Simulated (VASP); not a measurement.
Write the native input for VASP 6.6.1 that does the following.

| Property | Result |
| --- | --- |
| Task | single point |
| Functional | PBEsol |
| Potentials or basis | VASP PAW PBE potentials, release 64 (Ti_sv, Co) |
| Cutoff | 520 eV |
| k mesh | 12 × 12 × 12 |
| Occupations | gaussian, width 0.15 eV |
| Spin | collinear spin, ferromagnetic start |
| Starting moments | [1.0, 2.2, 2.2, 2.2] μB |
| Fixed moment | 7.6 μB |
| Dipole correction | no |
| Further INCAR settings | ALGO = Normal; EDIFF = 1e-06; NBANDS = 32 |

The structure of TiCo3 lies in POSCAR:

```
TiCo3
1.0
    3.2054594305      0.0000000000      0.0000000000
    0.0000000000      3.2054594305      0.0000000000
    0.0000000000      0.0000000000      3.2054594305
Ti Co
1 3
Direct
    0.0000000000      0.0000000000      0.0000000000
    0.0000000000      0.5000000000      0.5000000000
    0.5000000000      0.0000000000      0.5000000000
    0.5000000000      0.5000000000      0.0000000000
```

These files were run (other wordings do the same):

INCAR

```
PREC = Accurate
ENCUT = 520
EDIFF = 1E-6
ISMEAR = 0
SIGMA = 0.15
LREAL = F
LASPH = T
NELM = 150
ALGO = Normal
ISIF = 2
LWAVE = F
LCHARG = F
ISPIN = 2
MAGMOM = 1 2.2 2.2 2.2
LORBIT = 11
NUPDOWN = 7.6
LMAXMIX = 4
GGA = PS
NBANDS = 32
```

KPOINTS

```
Automatic mesh
0
Gamma
  12 12 12
```

Potentials or basis: VASP PAW PBE potentials, release 64 (Ti_sv, Co).

Launch:

```console
$ cat potpaw_PBE.64/Ti_sv/POTCAR potpaw_PBE.64/Co/POTCAR > POTCAR
$ mpirun -np 1 vasp_std > vasp.out
```

It gave:

```
Pressure                                              : 187.1 GPa
Net moment                                            : 7.60 μB per cell
Site moments                                          : Ti +1.17; Co +2.10 μB
Valence electrons inside the program's atomic spheres : Ti 11.43; Co 9.12
```

Caveat: the cell stands under pressure; the PAW data sets were made with another functional, which shifts forces and pressure a little; the total moment is fixed, so each spin has its own Fermi level and the state may be an excited one.

It took 71 s on 1 thread of Intel(R) Xeon(R) 6975P-C (Granite Rapids), on a shared host, peak memory 0.24 GiB.
